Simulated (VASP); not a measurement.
Input of a VASP 6.6.1 run:

INCAR

```
SYSTEM = HfSiO4
PREC = Accurate
ENCUT = 600
EDIFF = 1E-6
ISMEAR = 0
SIGMA = 0.02
LREAL = .FALSE.
LASPH = .TRUE.
NELM = 120
ALGO = Normal
ISIF = 2
LWAVE = .FALSE.
LCHARG = .FALSE.
GGA = PE
NBANDS = 50
GGA_COMPAT = .FALSE.
```

Contents of KPOINTS:

```
regular mesh
0
G
  6 6 6
  0 0 0
```

POSCAR

```
HfSiO4
1.0
   -3.3625740513      3.3625740513      3.0242952079
    3.3625740513     -3.3625740513      3.0242952079
    3.3625740513      3.3625740513     -3.0242952079
Hf Si O
2 2 8
Direct
    0.0000000000      0.0000000000      0.0000000000
    0.7500000000      0.2500000000      0.5000000000
    0.5000000000      0.5000000000      0.0000000000
    0.2500000000      0.7500000000      0.5000000000
    0.1354499045      0.3183441751      0.8171057294
    0.5012384457      0.3183441751      0.1828942706
    0.2487615543      0.9316558249      0.3171057294
    0.6145500955      0.9316558249      0.6828942706
    0.6816558249      0.8645500955      0.1828942706
    0.6816558249      0.4987615543      0.8171057294
    0.0683441751      0.3854499045      0.3171057294
    0.0683441751      0.7512384457      0.6828942706
```

Potentials or basis: VASP PAW PBE potentials, release 64 (Hf_pv, Si, O).

Launch:

```sh
$ cat potpaw_PBE.64/Hf_pv/POTCAR potpaw_PBE.64/Si/POTCAR potpaw_PBE.64/O/POTCAR > POTCAR
$ mpirun -np 1 vasp_std > vasp.out
```

(1) Predict the largest force.

(2) Estimate the pressure.

(3) What does it give for the band gap on the k mesh?

Answers

(1) 0.169 eV/Å.

(2) -7.5 GPa.

(3) 5.11 eV (least direct gap 5.38 eV).

Caveat: the cell stands under tension; spin-orbit coupling is left out, which moves the levels of the heavy elements.

The PBE single point behind this (12 atoms in its input) took 9.3 min (wall time) on one MPI rank of virtual AMD Turin. The host was shared with other jobs, which can slow a run.
